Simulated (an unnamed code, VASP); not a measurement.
One calculation of Ga2O3, two programs

```xyz
10
Lattice="2.5172 1.4533 4.5255 -2.5172 1.4533 4.5255 0.0000 -2.9066 4.5255" Properties=species:S:1:pos:R:3 pbc="T T T"
Ga    0.0000    0.0000   11.6136
Ga    0.0000    0.0000    4.8254
Ga    0.0000    0.0000    1.9628
Ga    0.0000    0.0000    8.7510
O     0.9886   -1.4533    5.6568
O    -1.7529   -0.1295    5.6568
O    -0.9886    1.4533    7.9195
O    -0.7643   -1.5828    7.9195
O     1.7529    0.1295    7.9195
O     0.7643    1.5828    5.6568
```

Change from the starting cell: hydrostatic strain +1.0%.

Alike in both runs: task single point; functional PBE; k mesh 6 × 6 × 6; occupations fermi-dirac, width 0.02 eV; no spin polarisation.

```csv
,VASP,unnamed code
version,VASP 6.6.1,unnamed code
potentials or method,"VASP PAW PBE potentials, release 64 (Ga_d, O)","plane waves, PAW"
plane-wave cutoff (eV),520,420
valence electrons in the cell,88,88
```

|  | VASP | unnamed code | unnamed code less VASP |
| --- | --- | --- | --- |
| gap on the k mesh at the Fermi level (eV) | 2.53 | 2.54 | +0.008 |
| pressure (GPa) | 3.6 | 2.6 | -1.01 |
| traceless stress, the component that is largest in VASP (GPa) | -0.31 | -0.23 | +0.085 |
| rms of the force components (eV/Å) | 0.025 | 0.021 | -0.0040 |

Atom by atom the forces differ by 0.005 eV/Å (rms over components).

Run times:

- unnamed code: 4.1 s of wall time on 2 threads of an AMD EPYC 7R13 (Zen 3), started by `dft run input.yaml --threads 2 --pin off --max-ram 20275MiB --backend cpu --events-out ev --progress --plain --runs-dir out`.

Each time is that of a single run on a shared host, so it is rough. A run may also have computed things that aren't shown. The unnamed code was a development build. These times show the scale of the cost.
